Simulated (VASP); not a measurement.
Wanted: the native input for a VASP 6.6.1 run.

- Task: single point
- Functional: PBE
- Potentials or basis: VASP PAW PBE potentials, release 64 (Au, Cl, F)
- Cutoff: 600 eV
- k mesh: 4 × 4 × 4
- Occupations: gaussian, width 0.15 eV
- Spin: no spin polarisation
- Dipole correction: no
- Further INCAR settings: ALGO = Normal; EDIFF = 1e-06; NBANDS = 24

The structure of AuCl2F lies in POSCAR:

```
AuCl2F
1.0
    1.9402891209      1.1202264463      5.6444549895
   -1.9402891209      1.1202264463      5.6444549895
    0.0000000000     -2.2404528926      5.6444549895
Au Cl F
1 2 1
Direct
    0.0000000000      0.0000000000      0.0000000000
    0.2574534852      0.2574534852      0.2574534852
    0.7425465148      0.7425465148      0.7425465148
    0.5000000000      0.5000000000      0.5000000000
```

The cell was generated, and may not be a known phase.

One way to write it, as run:

INCAR

```
SYSTEM = AuCl2F
PREC = Accurate ; ENCUT = 600
EDIFF = 1E-6 ; ISMEAR = 0
SIGMA = 0.15 ; LREAL = .False.
LASPH = .True. ; NELM = 120
ALGO = Normal ; ISIF = 2
LWAVE = .False. ; LCHARG = .False.
GGA = PE ; NBANDS = 24
GGA_COMPAT = .False.
```

KPOINTS

```
regular mesh
0
Gamma
  4 4 4
  0 0 0
```

Potentials or basis: VASP PAW PBE potentials, release 64 (Au, Cl, F).

Run with:

```console
$ cat potpaw_PBE.64/Au/POTCAR potpaw_PBE.64/Cl/POTCAR potpaw_PBE.64/F/POTCAR > POTCAR
$ mpirun -np 1 vasp_std > vasp.out
```

Results of the run:

```yaml
Pressure: -0.4 GPa
Largest_force: 0.031 eV/Å
Band_gap_on_the_k_mesh: zero (bands 16 and 17 overlap by 0.64 eV)
```

Caveat: the k points lie up to 0.48 Å⁻¹ apart, too coarse for converged energies and pressures of a metal; spin-orbit coupling is left out, which moves the levels of the heavy elements.

Run time: 91 s on 1 thread of Intel Xeon 8481C (shared host), peak memory 0.36 GiB.
